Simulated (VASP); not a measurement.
Write the native input for VASP 6.6.1 that does the following.

```
Task                   : single point
Functional             : LDA
Potentials or basis    : VASP PAW LDA potentials, release 64 (Na_pv)
Cutoff                 : 500 eV
k mesh                 : 9 × 9 × 5
Occupations            : fermi-dirac, width 0.15 eV
Spin                   : no spin polarisation
Dipole correction      : no
Further INCAR settings : ALGO = Normal; EDIFF = 1e-06; NBANDS = 14
```

The structure of Na lies in POSCAR:

```
Na
1.0
    3.6098557203      0.0000000000      0.0000000000
   -1.8049278602      3.1262267616      0.0000000000
    0.0000000000      0.0000000000      5.8972795601
Na
2
Direct
    0.3333333333      0.6666666667      0.2500000000
    0.6666666667      0.3333333333      0.7500000000
```

This isn't the form of Na at room conditions, which is bcc.

The input as run:

INCAR

```
SYSTEM = Na
ALGO = Normal
EDIFF = 1E-6
ENCUT = 500
GGA_COMPAT = .FALSE.
ISIF = 2
ISMEAR = -1
LASPH = .TRUE.
LCHARG = .FALSE.
LREAL = .FALSE.
LWAVE = .FALSE.
NBANDS = 14
NELM = 120
PREC = Accurate
SIGMA = 0.15
```

KPOINTS

```
k-points
0
G
  9 9 5
  0 0 0
```

Potentials or basis: VASP PAW LDA potentials, release 64 (Na_pv).

The run is started by

```console
$ cat potpaw_LDA.64/Na_pv/POTCAR > POTCAR
$ mpirun -np 1 vasp_std > vasp.out
```

Results of the run:

* Pressure: 0.1 GPa
* Band gap on the k mesh: zero (bands 7 and 8 overlap by 3.94 eV)

Run time: 14 s on 1 thread of Intel Xeon 8481C (shared host), peak memory 0.16 GiB.
